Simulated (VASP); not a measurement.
# La2Ta2O (Fmm2) in VASP: single point with PBE

Aim: the single point of La2Ta2O with PBE.

All numbers are computed with VASP 6.6.1; they aren't measurements. Logs are shortened: lines on timing, memory, paths and dates and some standing lists are left out, and cuts for length are marked.

### 1 The cell of the first run

The typed cell holds 5 atoms: a = 6.566 Å, b = 4.621 Å, c = 6.558 Å, α = 69.47°, β = 41.23°, γ = 69.29°.

The cell was generated, and may not be a known phase.

### 2 Single point, PBE

File INCAR:

```
SYSTEM = La2Ta2O
  PREC = Accurate
  ENCUT = 600
  EDIFF = 1E-6
  ISMEAR = 0
  SIGMA = 0.2
  LREAL = .FALSE.
  LASPH = .TRUE.
  NELM = 200
  ALGO = Normal
  ISIF = 2
  LWAVE = .FALSE.
  LCHARG = .FALSE.
  GGA = PE
  NBANDS = 33
  GGA_COMPAT = .FALSE.
  LMAXMIX = 6
```

File KPOINTS:

```
Automatic mesh
0
G
  4 4 4
  0 0 0
```

File POSCAR:

```
La2Ta2O
1.0
    0.0000000000      5.6905744952      3.2756649281
    3.2599388603      0.0000000000      3.2756649281
    3.2599388603      5.6905744952      0.0000000000
La Ta O
2 2 1
Direct
    0.8461028165      0.3457774389      0.1538971835
    0.3457774389      0.8461028165      0.6542225611
    0.3457733212      0.3457733212      0.1542266788
    0.8457733212      0.8457733212      0.6542266788
    0.8458053923      0.8458053923      0.1541946077
```

Potentials or basis: VASP PAW PBE potentials, release 64 (La, Ta_pv, O).

Launch:

```
cat potpaw_PBE.64/La/POTCAR potpaw_PBE.64/Ta_pv/POTCAR potpaw_PBE.64/O/POTCAR > POTCAR
mpirun -np 1 vasp_std > vasp.out
```

OUTCAR:

```text
SYSTEM = La2Ta2O
   PREC = Accurate
   ENCUT = 600
   EDIFF = 1E-6
   ISMEAR = 0
   LREAL = .FALSE.
   LASPH = .TRUE.
   NELM = 200
   ISIF = 2
   GGA = PE

 ion  position               nearest neighbor table
   1  0.846  0.346  0.154-   5 2.31   5 2.31   2 3.26   2 3.26   2 3.28   2 3.28   4 3.28   3 3.28
                             4 3.28   3 3.28
   2  0.346  0.846  0.654-   5 2.31   5 2.31   1 3.26   1 3.26   1 3.28   1 3.28   3 3.28   4 3.28
                             3 3.28   4 3.28
   3  0.346  0.346  0.154-   4 3.26   4 3.26   4 3.28   4 3.28   1 3.28   2 3.28   1 3.28   2 3.28

   4  0.846  0.846  0.654-   3 3.26   3 3.26   3 3.28   3 3.28   1 3.28   2 3.28   2 3.28   1 3.28

   5  0.846  0.846  0.154-   1 2.31   2 2.31   1 2.31   2 2.31

  LATTYP: Found a face centered orthorhombic cell.
 ALAT       =     6.5198777206
 B/A-ratio  =     1.0048240377
 C/A-ratio  =     1.7456077365

  Lattice vectors:

 A1 = (   0.0000000000,   5.6905744952,   3.2756649281)
 A2 = (  -3.2599388603,   5.6905744952,   0.0000000000)
 A3 = (  -3.2599388603,   0.0000000000,   3.2756649281)

Analysis of symmetry for initial positions (statically):
=====================================================================
 Subroutine PRICEL returns:
 Original cell was already a primitive cell.

 Routine SETGRP: Setting up the symmetry group for a
 face centered orthorhombic supercell.

 Subroutine GETGRP returns: Found  4 space group operations
 (whereof  4 operations were pure point group operations)
 out of a pool of  8 trial point group operations.

The static configuration has the point symmetry C_2v.

Analysis of symmetry for dynamics (positions and initial velocities):
=====================================================================
 Subroutine PRICEL returns:
 Original cell was already a primitive cell.

 Routine SETGRP: Setting up the symmetry group for a
 face centered orthorhombic supercell.

 Subroutine GETGRP returns: Found  4 space group operations
 (whereof  4 operations were pure point group operations)
 out of a pool of  8 trial point group operations.

The dynamic configuration has the point symmetry C_2v.

 Subroutine INISYM returns: Found  4 space group operations
 (whereof  4 operations are pure point group operations),
 and found     1 'primitive' translations

----------------------------------------------------------------------------------------

                                     Primitive cell

  volume of cell :     121.5332

  direct lattice vectors                    reciprocal lattice vectors
     0.000000000  5.690574495  3.275664928    -0.153377110  0.087864591  0.152640765
     3.259938860  0.000000000  3.275664928     0.153377110 -0.087864591  0.152640765
     3.259938860  5.690574495  0.000000000     0.153377110  0.087864591 -0.152640765

  length of vectors
     6.566020013  4.621383136  6.558188733     0.233546413  0.233546413  0.233546413

  position of ions in fractional coordinates (direct lattice)
     0.846102817  0.345777439  0.153897183
     0.345777439  0.846102816  0.654222561
     0.345773321  0.345773321  0.154226679
     0.845773321  0.845773321  0.654226679
     0.845805392  0.845805392  0.154194608

  ion indices of the primitive-cell ions
   primitive index   ion index
                 1           1
                 2           2
                 3           3
                 4           4
                 5           5

----------------------------------------------------------------------------------------

 KPOINTS: Automatic mesh

Automatic generation of k-mesh.
 Grid dimensions read from file:
 generate k-points for:    4    4    4

 Generating k-lattice:

  Cartesian coordinates                     Fractional coordinates (reciprocal lattice)
    -0.038344277  0.021966148  0.038160191     0.250000000 -0.000000000  0.000000000
     0.038344277 -0.021966148  0.038160191    -0.000000000  0.250000000 -0.000000000
     0.038344277  0.021966148 -0.038160191     0.000000000  0.000000000  0.250000000

  Length of vectors
     0.058386603  0.058386603  0.058386603

  Shift w.r.t. Gamma in fractional coordinates (k-lattice)
     0.000000000  0.000000000  0.000000000

 Subroutine IBZKPT returns following result:
 ===========================================

 Found     18 irreducible k-points:

 Following reciprocal coordinates:
            Coordinates               Weight
  0.000000  0.000000  0.000000      1.000000
  0.250000  0.000000  0.000000      8.000000
  0.500000  0.000000  0.000000      4.000000
  0.250000  0.250000  0.000000      2.000000
  0.500000  0.250000  0.000000      8.000000
 -0.250000  0.250000 -0.000000      4.000000
[... 10 lines left out ...]
 -0.250000  0.250000  0.500000      2.000000
  0.000000  0.500000  0.500000      1.000000
   k-points           NKPTS =     18   k-points in BZ     NKDIM =     18   number of bands    NBANDS=     33
   number of dos      NEDOS =    301   number of ions     NIONS =      5
   total plane-waves  NPLWV = 116640
   dimension x,y,z NGX =    54 NGY =   40 NGZ =   54
   dimension x,y,z NGXF=   108 NGYF=   80 NGZF=  108
   ions per type =               2   2   1
   NGX,Y,Z   is equivalent  to a cutoff of  13.67, 14.39, 13.69 a.u.
   NGXF,Y,Z  is equivalent  to a cutoff of  27.34, 28.78, 27.38 a.u.
 SYSTEM =  La2Ta2O
   PREC   = accura    normal or accurate (medium, high low for compatibility)
   ISTART =      0    job   : 0-new  1-cont  2-samecut
   ICHARG =      2    charge: 1-file 2-atom 10-const
   ISPIN  =      1    spin polarized calculation?
   LNONCOLLINEAR =      F non collinear calculations
   LSORBIT =      F    spin-orbit coupling
   LASPH  =      T    aspherical Exc in radial PAW
   ENCUT  =  600.0 eV  44.10 Ry    6.64 a.u.  13.11  9.23 13.10*2*pi/ulx,y,z
   NELM   =    200;   NELMIN=  2; NELMDL= -5     # of ELM steps
   EDIFF  = 0.1E-05   stopping-criterion for ELM
   LREAL  =      F    real-space projection
   EDIFFG = 0.1E-04   stopping-criterion for IOM
   NSW    =      0    number of steps for IOM
   IBRION =     -1    ionic relax: 0-MD 1-quasi-New 2-CG
   NFREE  =      0    steps in history (QN), initial steepest desc. (CG)
   ISIF   =      2    stress and relaxation
   ISYM   =      2    0-nonsym 1-usesym 2-fastsym
   POTIM  = 0.5000    time-step for ionic-motion
   TEBEG  =    0.0;   TEEND  =   0.0 temperature during run
   PSTRESS=    0.0 pullay stress
   NELECT =      50.0000    total number of electrons
   NUPDOWN=      -1.0000    fix difference up-down
   EMIN   =  10.00;   EMAX   =-10.00  energy-range for DOS
   EFERMI =   0.00;   METHOD = LEGACY
   ISMEAR =     0;   SIGMA  =   0.20  broadening in eV -4-tet -1-fermi 0-gaus
   EFERMI_NEDOS =   21; number of points for ismear=-14 and -15
   IALGO  =     38    algorithm
   IMIX   =      4    mixing-type and parameters
     AMIX     =   0.40;   BMIX     =  1.00
     AMIX_MAG =   1.60;   BMIX_MAG =  1.00
  volume/ion in A,a.u.               =      24.31       164.03
  Fermi-wavevector in a.u.,A,eV,Ry     =   1.217586  2.300905 20.170866  1.482517
  Thomas-Fermi vector in A             =   2.352902
   LORBIT       =      0    0 simple, 1 ext, 2 COOP (PROOUT), +10 PAW based schemes
   GGA     = PE    functional components
   LHFCALC =     F    Hartree Fock is set to
   AEXX    =    0.0000 exact exchange contribution
   IVDW    =     0    specifies the selected vdW correction
   LEPSILON=     F    determine dielectric tensor
   LRPA    =     F    only Hartree local field effects (RPA)
 non-spin polarized calculation
 Gauss-broadening in eV      SIGMA  =   0.20
  energy-cutoff  :      600.00
  volume of cell :      121.53
 maximum number of plane-waves:      4073
 NGX is ok and might be reduce to    54

 number of electron      50.0000001 magnetization

 Free energy of the ion-electron system (eV)
  ---------------------------------------------------
  ext. energy  EPLUGINS =         0.00000000
  ---------------------------------------------------
  free energy    TOTEN  =       -37.46994045 eV

  energy without entropy =      -37.32835475  energy(sigma->0) =      -37.39914760

 E-fermi :   6.5358     XC(G=0): -10.5105

 val. band max:        6.5184277060   @ k =   0.5000   0.5000   0.0000
 cond. band min:       6.5382991778   @ k =   0.5000   0.0000   0.5000
 fundamental gap:      0.0198714717
 Fermi energy:         6.5357701528

 k-point     1 :       0.0000    0.0000    0.0000
  band No.  band energies     occupation
      1     -28.4019      2.00000
      2     -28.3221      2.00000
      3     -28.3154      2.00000
      4     -28.3024      2.00000
      5     -28.1545      2.00000
      6     -28.1351      2.00000
[... 25 lines left out ...]
     32       8.9580      0.00000
     33       9.1723      0.00000

 k-point     2 :       0.2500    0.0000    0.0000
  band No.  band energies     occupation
      1     -28.3864      2.00000
      2     -28.3314      2.00000
      3     -28.2904      2.00000
      4     -28.2867      2.00000
      5     -28.1806      2.00000
      6     -28.1630      2.00000
[... 25 lines left out ...]
     32       8.7565      0.00000
     33       8.9790      0.00000

 k-point     3 :       0.5000    0.0000    0.0000
  band No.  band energies     occupation
      1     -28.3561      2.00000
      2     -28.3558      2.00000
      3     -28.2392      2.00000
      4     -28.2387      2.00000
      5     -28.2280      2.00000
      6     -28.2278      2.00000
[... 25 lines left out ...]
     32       8.1971      0.00000
     33       8.5670      0.00000

 k-point     4 :       0.2500    0.2500    0.0000
  band No.  band energies     occupation
      1     -28.4036      2.00000
      2     -28.3351      2.00000
      3     -28.2998      2.00000
      4     -28.2388      2.00000
      5     -28.2176      2.00000
      6     -28.1484      2.00000
[... 25 lines left out ...]
     32       8.6441      0.00000
     33       8.8700      0.00000

 k-point     5 :       0.5000    0.2500    0.0000
  band No.  band energies     occupation
      1     -28.3856      2.00000
      2     -28.3488      2.00000
      3     -28.3073      2.00000
      4     -28.2848      2.00000
      5     -28.1720      2.00000
      6     -28.1500      2.00000
[... 388 lines left out ...]
 k-point    16 :       0.5000    0.0000    0.5000
  band No.  band energies     occupation
      1     -28.4075      2.00000
      2     -28.3214      2.00000
      3     -28.3178      2.00000
      4     -28.3085      2.00000
      5     -28.1544      2.00000
      6     -28.1350      2.00000
[... 25 lines left out ...]
     32       8.0237      0.00000
     33       8.3187      0.00000

 k-point    17 :      -0.2500    0.2500    0.5000
  band No.  band energies     occupation
      1     -28.4059      2.00000
      2     -28.3306      2.00000
      3     -28.3037      2.00000
      4     -28.2371      2.00000
      5     -28.2190      2.00000
      6     -28.1480      2.00000
[... 25 lines left out ...]
     32       8.6389      0.00000
     33       8.7542      0.00000

 k-point    18 :       0.0000    0.5000    0.5000
  band No.  band energies     occupation
      1     -28.4077      2.00000
      2     -28.3402      2.00000
      3     -28.3374      2.00000
      4     -28.2957      2.00000
      5     -28.1413      2.00000
      6     -28.1181      2.00000
[... 25 lines left out ...]
     32       8.4067      0.00000
     33       8.8689      0.00000

------------------------ aborting loop because EDIFF is reached ----------------------------------------

  FORCE on cell =-STRESS in cart. coord.  units (eV):
  Direction    XX          YY          ZZ          XY          YZ          ZX
  --------------------------------------------------------------------------------------
  -------------------------------------------------------------------------------------
  Total       -0.2752565     -0.2708330     -0.3868702      0.0000000      0.0000000      0.0000000
  in kB       -3.6287170     -3.5704019     -5.1001246      0.0000000      0.0000000      0.0000000
  external PRESSURE =      -4.0997478 kB  Pullay stress =       0.0000000 kB

 VOLUME and BASIS-vectors are now :
 -----------------------------------------------------------------------------
  energy-cutoff  :      600.00
  volume of cell :      121.53
      direct lattice vectors                 reciprocal lattice vectors
     0.000000000  5.690574495  3.275664928    -0.153377110  0.087864591  0.152640765
     3.259938860  0.000000000  3.275664928     0.153377110 -0.087864591  0.152640765
     3.259938860  5.690574495  0.000000000     0.153377110  0.087864591 -0.152640765

 POSITION                                       TOTAL-FORCE (eV/Angst)
 -----------------------------------------------------------------------------------
      1.62891      5.69057      3.90420         0.009481      0.000000      0.000124
      4.89097      5.69057      3.90420        -0.009481      0.000000      0.000124
      1.62997      2.84529      2.26528        -0.000000      0.000000      0.002627
      4.88991      8.53586      5.54094        -0.000000      0.000000      0.002627
      3.25994      5.69057      5.54115        -0.000000      0.000000     -0.005501
 -----------------------------------------------------------------------------------
    total drift:                                0.000044     -0.000008     -0.000498

  FREE ENERGIE OF THE ION-ELECTRON SYSTEM (eV)
  ---------------------------------------------------
  free  energy   TOTEN  =       -37.4699404526 eV

  energy  without entropy=      -37.3283547538  energy(sigma->0) =      -37.39914760
```

It took 5.4 min on 1 thread of Intel Xeon 8481C, shared host; peak memory 0.4 GiB.

Results:

```
Free energy            : -37.4699 eV
Pressure               : -0.4 GPa
Largest force          : 0.009 eV/Å
Band gap on the k mesh : zero (bands 25 and 26 overlap by 0.33 eV)
```

Forces on the atoms (eV/Å):
```
La   0.009  0.000  0.000
La  -0.009  0.000  0.000
Ta   0.000  0.000  0.003
Ta   0.000  0.000  0.003
O    0.000  0.000 -0.006
```

Stress tensor (GPa, compression positive):
```
-0.36  0.00  0.00
 0.00 -0.36  0.00
 0.00  0.00 -0.51
```

Caveat: the k points lie up to 0.37 Å⁻¹ apart; spin-orbit coupling is left out, which moves the levels of the heavy elements.
